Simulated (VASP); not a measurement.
Input of a VASP 6.6.1 run:

Contents of INCAR:

```
SYSTEM = Be2ZnSe
ALGO = Normal ; EDIFF = 1E-6
ENCUT = 600 ; GGA = PE
GGA_COMPAT = .FALSE. ; ISIF = 2
ISMEAR = 0 ; LASPH = .TRUE.
LCHARG = .FALSE. ; LREAL = .FALSE.
LWAVE = .FALSE. ; NBANDS = 19
NELM = 120 ; PREC = Accurate
SIGMA = 0.2
```

KPOINTS

```
k-points
0
G
  6 6 4
  0 0 0
```

The input POSCAR:

```
Be2ZnSe
1.0
    3.6703538352      0.0000000000      0.0000000000
   -1.8351769176      3.1786196621      0.0000000000
    0.0000000000      0.0000000000      5.1344758658
Be Zn Se
2 1 1
Direct
    0.6666666667      0.3333333333      0.6887334693
    0.3333333333      0.6666666667      0.3112665307
    0.0000000000      0.0000000000      0.5000000000
    0.0000000000      0.0000000000      0.0000000000
```

Potentials or basis: VASP PAW PBE potentials, release 64 (Be, Zn, Se).

Command:

```sh
$ cat potpaw_PBE.64/Be/POTCAR potpaw_PBE.64/Zn/POTCAR potpaw_PBE.64/Se/POTCAR > POTCAR
$ mpirun -np 1 vasp_std > vasp.out
```

(1) Estimate the pressure.

(2) Predict the largest force.

(3) Estimate the band gap on the k mesh.

Results:

(1) -0.2 GPa.

(2) 0.034 eV/Å.

(3) zero (bands 11 and 12 overlap by 3.76 eV).

The PBE single point behind this (4 atoms in its input) took 46 s of wall time on one MPI rank of Intel Xeon 8481C. The host was shared with other jobs, which can slow a run.
